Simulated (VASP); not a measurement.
A run of VASP 6.6.1 is set up as follows.

File POSCAR:

```
W
1.0
   -1.5633849526      1.5633849526      1.5633849526
    1.5633849526     -1.5633849526      1.5633849526
    1.5633849526      1.5633849526     -1.5633849526
W
1
Direct
    0.0000000000      0.0000000000      0.0000000000
```

Contents of INCAR.step1:

```
SYSTEM = W
PREC = Accurate
ENCUT = 520
ISMEAR = -1
SIGMA = 0.1
LREAL = .FALSE.
LASPH = .TRUE.
NELM = 80
NBANDS = 13
GGA = PE
ALGO = Normal
EDIFF = 1E-4
LWAVE = .TRUE.
LCHARG = .FALSE.
```

File INCAR.step2:

```
SYSTEM = W
PREC = Accurate
ENCUT = 520
EDIFF = 1E-6
ISMEAR = -1
SIGMA = 0.1
LREAL = .FALSE.
LASPH = .TRUE.
NELM = 80
ALGO = Normal
ISIF = 2
LWAVE = .FALSE.
LCHARG = .FALSE.
METAGGA = R2SCAN
LMIXTAU = .TRUE.
NBANDS = 13
ISTART = 1
```

The input KPOINTS:

```
Automatic mesh
0
G
  23 23 23
  0 0 0
```

Potentials or basis: VASP PAW PBE potentials, release 64 (W_sv).

Command:

```bash
$ cat potpaw_PBE.64/W_sv/POTCAR > POTCAR
$ cp INCAR.step1 INCAR
$ mpirun -np 1 vasp_std > vasp.out
$ cp INCAR.step2 INCAR
$ mpirun -np 1 vasp_std > vasp.out
```

Task: Estimate the band gap on the k mesh.

Result: Zero (bands 7 and 8 overlap by 6.69 eV).

Task: Predict the pressure.

Result: 15.3 GPa.

Caveat: the cell stands under pressure; the PAW data sets were made with another functional, which shifts forces and pressure a little; spin-orbit coupling is left out, which moves the levels of the heavy elements.

Run time: the r2SCAN single point behind this took 3 min of wall time on one MPI rank of Intel Xeon 8481C. The host was shared with other jobs, which can slow a run.
